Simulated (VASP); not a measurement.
# CsTi in VASP: settings compared, part 2 of 2

VASP 6.6.1. The steps go on from the part before.

## (4) Single point, PBE (29.50 Å³/atom)

This run uses another cell than the first one, of 29.50 Å³/atom.

INCAR reads:

```
ALGO = Normal
EDIFF = 1E-6
ENCUT = 500
GGA = PE
GGA_COMPAT = False
ISIF = 2
ISMEAR = -1
LASPH = True
LCHARG = False
LREAL = False
LWAVE = False
NBANDS = 18
NELM = 120
PREC = Accurate
SIGMA = 0.05
```

KPOINTS reads:

```
k-points
0
Gamma
  7 7 7
```

POSCAR reads:

```
CsTi
1.0
    0.0000000000      3.0899899741      3.0899899741
    3.0899899741      0.0000000000      3.0899899741
    3.0899899741      3.0899899741      0.0000000000
Cs Ti
1 1
Direct
    0.5000000000      0.5000000000      0.5000000000
    0.0000000000      0.0000000000      0.0000000000
```

Potentials or basis: VASP PAW PBE potentials, release 64 (Cs_sv, Ti_sv).

Launch:

```bash
$ cat potpaw_PBE.64/Cs_sv/POTCAR potpaw_PBE.64/Ti_sv/POTCAR > POTCAR
$ mpirun -np 1 vasp_std > vasp.out
```

OUTCAR:

```text
EDIFF = 1E-6
   ENCUT = 500
   GGA = PE
   ISIF = 2
   ISMEAR = -1
   LASPH = True
   LREAL = False
   NELM = 120
   PREC = Accurate

 ion  position               nearest neighbor table
   1  0.500  0.500  0.500-
   2  0.000  0.000  0.000-

  LATTYP: Found a face centered cubic cell.
 ALAT       =     6.1799799482

  Lattice vectors:

 A1 = (   0.0000000000,   3.0899899741,   3.0899899741)
 A2 = (   3.0899899741,   0.0000000000,   3.0899899741)
 A3 = (   3.0899899741,   3.0899899741,   0.0000000000)

Analysis of symmetry for initial positions (statically):
=====================================================================
 Subroutine PRICEL returns:
 Original cell was already a primitive cell.

 Routine SETGRP: Setting up the symmetry group for a
 face centered cubic supercell.

 Subroutine GETGRP returns: Found 48 space group operations
 (whereof 48 operations were pure point group operations)
[... 152 lines left out ...]
  ext. energy  EPLUGINS =         0.00000000
  ---------------------------------------------------
  free energy    TOTEN  =        -3.61782559 eV

  energy without entropy =       -3.56215012  energy(sigma->0) =       -3.58998786

 E-fermi :   4.9823     XC(G=0):  -9.7229

 val. band max:        4.9527877994   @ k =   0.4286   0.2857   0.0000
 cond. band min:       4.9931308127   @ k =  -0.2857   0.1429   0.0000
 fundamental gap:      0.0403430133
 Fermi energy:         4.9822508262

 k-point     1 :       0.0000    0.0000    0.0000
  band No.  band energies     occupation
      1     -52.3399      2.00000
      2     -28.6505      2.00000
      3     -28.6505      2.00000
      4     -28.6505      2.00000
      5     -17.7054      2.00000
      6      -4.1730      2.00000
[... 397 lines left out ...]
      5     -17.5263      2.00000
      6      -5.0199      2.00000
[... 10 lines left out ...]
     17       8.5670      0.00000
     18      11.7263      0.00000

------------------------ aborting loop because EDIFF is reached ----------------------------------------

  FORCE on cell =-STRESS in cart. coord.  units (eV):
  Direction    XX          YY          ZZ          XY          YZ          ZX
  --------------------------------------------------------------------------------------
  -------------------------------------------------------------------------------------
  Total        1.6437602      1.6437602      1.6437602      0.0000000      0.0000000      0.0000000
  in kB       44.6321537     44.6321537     44.6321537      0.0000000      0.0000000      0.0000000
  external PRESSURE =      44.6321537 kB  Pullay stress =       0.0000000 kB

 VOLUME and BASIS-vectors are now :
 -----------------------------------------------------------------------------
  energy-cutoff  :      500.00
  volume of cell :       59.01
      direct lattice vectors                 reciprocal lattice vectors
     0.000000000  3.089989974  3.089989974    -0.161812823  0.161812823  0.161812823
     3.089989974  0.000000000  3.089989974     0.161812823 -0.161812823  0.161812823
     3.089989974  3.089989974  0.000000000     0.161812823  0.161812823 -0.161812823

 POSITION                                       TOTAL-FORCE (eV/Angst)
 -----------------------------------------------------------------------------------
      3.08999      3.08999      3.08999         0.000000     -0.000000      0.000000
      0.00000      0.00000      0.00000        -0.000000      0.000000     -0.000000
 -----------------------------------------------------------------------------------
    total drift:                                0.000000     -0.000000     -0.000000

  FREE ENERGIE OF THE ION-ELECTRON SYSTEM (eV)
  ---------------------------------------------------
  free  energy   TOTEN  =        -3.6178255935 eV

  energy  without entropy=       -3.5621501210  energy(sigma->0) =       -3.58998786
```

It took 13 s on 1 thread of Intel Xeon (Emerald Rapids), shared host; peak memory 0.18 GiB.

What came out:

```
Free energy            : -3.6178 eV
Pressure               : 4.5 GPa
Band gap on the k mesh : zero (an odd number of electrons rules out a gap without spin polarisation)
```

Caveat: the cell stands under pressure; spin-orbit coupling is left out, which moves the levels of the heavy elements.

## (5) Single point, PBEsol

This run uses another cell than the first one, of 31.39 Å³/atom.

INCAR reads:

```
PREC = Accurate ; ENCUT = 500
EDIFF = 1E-6 ; ISMEAR = -1
SIGMA = 0.1 ; LREAL = False
LASPH = True ; NELM = 120
ALGO = Normal ; ISIF = 2
LWAVE = False ; LCHARG = False
GGA = PS ; NBANDS = 18
GGA_COMPAT = False
```

KPOINTS reads:

```
regular mesh
0
Gamma
  5 5 5
```

POSCAR reads:

```
CsTi
1.0
    0.0000000000      3.1543832100      3.1543832100
    3.1543832100      0.0000000000      3.1543832100
    3.1543832100      3.1543832100      0.0000000000
Cs Ti
1 1
Direct
    0.4979320000      0.5057350000      0.5028960000
    0.0075550000     -0.0051330000     -0.0078230000
```

Launch:

```bash
$ cat potpaw_PBE.64/Cs_sv/POTCAR potpaw_PBE.64/Ti_sv/POTCAR > POTCAR
$ mpirun -np 1 vasp_std > vasp.out
```

It took 58 s on 1 thread of Intel Xeon 8481C, shared host; peak memory 0.24 GiB.

The run converged. Its results:

```yaml
Free_energy: -4.5970 eV
Pressure: 1.0 GPa
Largest_force: 0.038 eV/Å
Band_gap_on_the_k_mesh: zero (an odd number of electrons rules out a gap without spin polarisation)
```

Forces in eV/Å, atoms in the order of the input:
```
Cs   0.038  0.002  0.002
Ti  -0.038 -0.002 -0.002
```

Levels at points of the mesh, in eV from the Fermi level:
| k point | band 6 | band 7 | band 8 | band 9 | band 10 | band 11 | band 12 | band 13 | band 14 | band 15 |
| --- | --- | --- | --- | --- | --- | --- | --- | --- | --- | --- |
| (0.00, 0.00, 0.00) | -9.08 | -9.08 | -9.08 | -2.77 | -0.58 | -0.58 | -0.58 | -0.51 | -0.50 | 5.23 |

Caveat: the PAW data sets were made with another functional, which shifts forces and pressure a little; spin-orbit coupling is left out, which moves the levels of the heavy elements.

## (6) Overview

```csv
level,cell,k mesh,smearing,gap on the mesh (eV),pressure (GPa)
PBE,"a = 4.520 Å, angles 60.0°, 2 atoms, atomic positions A",7 × 7 × 7,fermi-dirac 0.05 eV,none,2.9
PBE,"a = 4.401 Å, angles 60.0°, 2 atoms, atomic positions A",7 × 7 × 7,fermi-dirac 0.05 eV,none,4.1
PBE,"a = 4.370 Å, angles 60.0°, 2 atoms, atomic positions A",7 × 7 × 7,fermi-dirac 0.05 eV,none,4.5
PBEsol,"a = 4.461 Å, angles 60.0°, 2 atoms, atomic positions B",5 × 5 × 5,fermi-dirac 0.1 eV,none,1.0
```

Alike in all rows: task single point; potentials or basis VASP PAW PBE potentials, release 64 (Cs_sv, Ti_sv); no spin polarisation; cutoff (eV) 500.

Caveats: spin-orbit coupling is left out, which moves the levels of the heavy elements; the cell stands under pressure (at least some runs); the PAW data sets were made with another functional, which shifts forces and pressure a little (at least some runs).

Absolute energies hang on the potentials; compare differences alone.

The gap in the log of VASP goes by the Fermi energy; the results here count the filled bands.